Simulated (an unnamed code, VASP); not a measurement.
**One calculation of Sc, two programs**

```
CELL_PARAMETERS angstrom
4.90371 0.00000 0.00000
-2.45185 4.24674 0.00000
0.00000 0.00000 3.09224
ATOMIC_POSITIONS crystal
Sc 0.00000 0.00000 0.00000
Sc 0.33333 0.66667 0.50000
Sc 0.66667 0.33333 0.50000
```

Alike in both runs: task single point; functional LDA; k mesh 8 × 8 × 11; occupations fermi-dirac, width 0.1 eV; no spin polarisation.

```csv
,VASP,unnamed code
version,VASP 6.6.1,unnamed code
potentials or method,"VASP PAW LDA potentials, release 64 (Sc_sv), cutoff 520 eV","plane waves (420 eV) with PAW, scalar-relativistic"
valence electrons in the cell,33,33
```

```tsv
	VASP	unnamed code	unnamed code less VASP
pressure (GPa)	2.7	2.6	-0.11
```

LDA's correlation is that of Perdew and Zunger in VASP and of Perdew and Wang (1992) in the unnamed code.
